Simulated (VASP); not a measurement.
A run of VASP 6.6.1 is set up as follows.

INCAR

```
SYSTEM = Ni
ALGO = Normal
EDIFF = 1E-7
ENCUT = 520
GGA = PE
ISIF = 2
ISMEAR = 0
LASPH = .TRUE.
LCHARG = .FALSE.
LREAL = .FALSE.
LWAVE = .FALSE.
NBANDS = 11
NELM = 80
PREC = Accurate
SIGMA = 0.15
```

KPOINTS

```
k-points
0
G
  24 24 24
  0 0 0
```

Contents of POSCAR:

```
Ni
1.0
    0.0000000000      1.7232110558      1.7232110558
    1.7232110558      0.0000000000      1.7232110558
    1.7232110558      1.7232110558      0.0000000000
Ni
1
Direct
    0.0000000000      0.0000000000      0.0000000000
```

Potentials or basis: VASP PAW PBE potentials, release 64 (Ni).

The run is started by

```sh
$ cat potpaw_PBE.64/Ni/POTCAR > POTCAR
$ mpirun -np 1 vasp_std > vasp.out
```

Task: Estimate the band gap on the k mesh.

Result: Zero (band 5 reaches 10.28 eV, above the bottom of band 6 at 9.22 eV).

Task: What does it give for the pressure?

Result: 13.1 GPa.

Caveat: the run has no spin polarisation. Spin polarisation is off, so any magnetic state and its effect on volume and gap are missing.

The PBE single point behind this needed 26 s of wall time on one MPI rank of AMD EPYC 9R45 (Zen 5). The host was shared, so the time is rough.
